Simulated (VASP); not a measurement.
Here is a VASP 6.6.1 calculation.

The input INCAR:

```
SYSTEM = PaGeRu
ALGO = Normal
EDIFF = 1E-6
EDIFFG = -0.04
ENCUT = 600
GGA = PS
IBRION = 2
ISIF = 4
ISMEAR = 0
ISPIN = 2
LASPH = .TRUE.
LCHARG = .FALSE.
LMAXMIX = 6
LORBIT = 11
LREAL = .FALSE.
LWAVE = .FALSE.
MAGMOM = 0.47 0 0
NELM = 150
NSW = 60
PREC = Accurate
SIGMA = 0.05
```

File KPOINTS:

```
k-points
0
G
  6 6 4
  0 0 0
```

The input POSCAR:

```
PaGeRu
1.0
    4.2104968259      0.0000000000      0.0000000000
   -2.1052484129      3.6463972138      0.0000000000
    0.0000000000      0.0000000000      4.5345240348
Pa Ru Ge
1 1 1
Direct
    0.0000000000      0.0000000000      0.0000000000
    0.6666666667      0.3333333333      0.5000000000
    0.3333333333      0.6666666667      0.5000000000
```

Potentials or basis: VASP PAW PBE potentials, release 64 (Pa, Ru_pv, Ge_d).

Launch:

```bash
$ cat potpaw_PBE.64/Pa/POTCAR potpaw_PBE.64/Ru_pv/POTCAR potpaw_PBE.64/Ge_d/POTCAR > POTCAR
$ mpirun -np 1 vasp_std > vasp.out
```

Problem. What does it give for the site moments?

Solution. Pa +0.16; Ru +0.04; Ge +0.01 μB.

Problem. Estimate the net moment.

Solution. 0.28 μB per cell.

Final structure:
```
CELL_PARAMETERS angstrom
4.46542 0.00000 0.00000
-2.23271 3.86717 0.00000
0.00000 0.00000 4.03156
ATOMIC_POSITIONS crystal
Pa 0.00000 0.00000 0.00000
Ru 0.66667 0.33333 0.50000
Ge 0.33333 0.66667 0.50000
```

Caveat: a moment this small can come from the mesh or the smearing.

Timing: the PBEsol cell relaxation behind this (3 atoms in its input) took 3.3 min of wall time on one MPI rank of Intel Xeon 6975P-C (Granite Rapids). The host was shared with other jobs.
